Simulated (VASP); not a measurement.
Wanted: the native input for a VASP 6.6.1 run.

```
Task                   : single point
Functional             : PBE
Potentials or basis    : VASP PAW PBE potentials, release 64 (H)
Cutoff                 : 400 eV
k mesh                 : 1 × 1 × 1
Occupations            : gaussian, width 0.005 eV
Spin                   : collinear spin
Starting moments       : [1.1] μB
Dipole correction      : no
Further INCAR settings : ALGO = Normal; EDIFF = 1e-06; NBANDS = 10; NELMDL = -8
```

The structure of H lies in POSCAR:

```
H
1.0
   10.5000000000      0.0000000000      0.0000000000
    0.0000000000     11.0000000000      0.0000000000
    0.0000000000      0.0000000000     11.5000000000
H
1
Direct
    0.5000000000      0.5045454500      0.5000000000
```

The input as run:

INCAR

```
PREC = Accurate
ENCUT = 400
EDIFF = 1E-6
ISMEAR = 0
SIGMA = 0.005
LREAL = F
LASPH = T
NELM = 200
ALGO = Normal
ISIF = 2
LWAVE = F
LCHARG = F
ISPIN = 2
MAGMOM = 1.1
LORBIT = 11
GGA = PE
NBANDS = 10
GGA_COMPAT = F
NELMDL = -8
```

KPOINTS

```
Automatic mesh
0
Gamma
  1 1 1
```

Potentials or basis: VASP PAW PBE potentials, release 64 (H).

Command:

```bash
$ cat potpaw_PBE.64/H/POTCAR > POTCAR
$ mpirun -np 1 vasp_gam > vasp.out
```

Results of the run:

The gap between the frontier levels is 7.36 eV and the net moment is 1.00 μB per cell. The site moments are H +0.38 μB and the valence electrons inside the program's atomic spheres are H 0.38.

Wall time 69 s on 1 thread of Intel(R) Xeon(R) 6975P-C (Granite Rapids), on a shared host, peak memory 1 GiB.
